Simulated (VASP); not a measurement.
GaAs: relaxation of the atoms with LDA

The system is GaAs.

```
Ga As
1.0
    -0.01476    2.78802    2.81366
     2.78802   -0.01476    2.81366
     2.77326    2.77326    0.00000
Ga As
1 1
Direct
  0.99921 0.99921 0.00079
  0.25079 0.25079 0.24921
```

This cell differs from its parent crystal: strained cell.

* Program: VASP 6.6.1
* Task: relaxation of the atoms
* Functional: LDA
* Potentials or basis: VASP PAW LDA potentials, release 64 (Ga_d, As)
* Cutoff: 450 eV
* k mesh: 10 × 10 × 10
* Occupations: gaussian, width 0.01 eV
* Spin: no spin polarisation
* Dipole correction: no
* Further INCAR settings: ALGO = Normal; EDIFF = 1e-07; IBRION = 2; EDIFFG = -0.002; NSW = 60

```json
{"Energy gained by relaxing": "0.0 meV/atom", "Ionic steps": "2", "Pressure after relaxing": "0.7 GPa", "Band gap on the k mesh": "0.51 eV"}
```

Stress tensor (GPa, compression positive):
```
0.85 0.63 0.00
0.63 0.85 0.00
0.00 0.00 0.25
```

Final structure:
```
Ga As
1.0
    -0.01476    2.78802    2.81366
     2.78802   -0.01476    2.81366
     2.77326    2.77326    0.00000
Ga As
1 1
Cartesian
  2.7733 2.7733 5.6230
  1.3866 1.3866 1.4111
```

Levels at points of the mesh, in eV from the valence-band top:
```tsv
k point	band 7	band 8	band 9	band 10	band 11	band 12
(0.00, 0.00, 0.00)	-0.10	-0.09	0.00	0.51	3.55	3.64
(0.50, 0.00, 0.00)	-6.95	-1.29	-1.18	0.94	4.51	4.60
(0.50, 0.50, 0.00)	-7.13	-2.89	-2.76	1.23	1.56	10.21
(0.00, 0.00, 0.50)	-6.92	-1.31	-1.27	0.84	4.48	4.52
(0.50, 0.00, 0.50)	-7.07	-2.89	-2.89	1.20	1.44	10.20
```

It took 2.6 min on 1 thread of Intel Xeon 8259CL (shared host), peak memory 0.21 GiB.

Caveat: the cell differs from its parent crystal (strained cell); semilocal functionals underestimate gaps, and a narrow one can read as zero. A k mesh can miss the band edges.
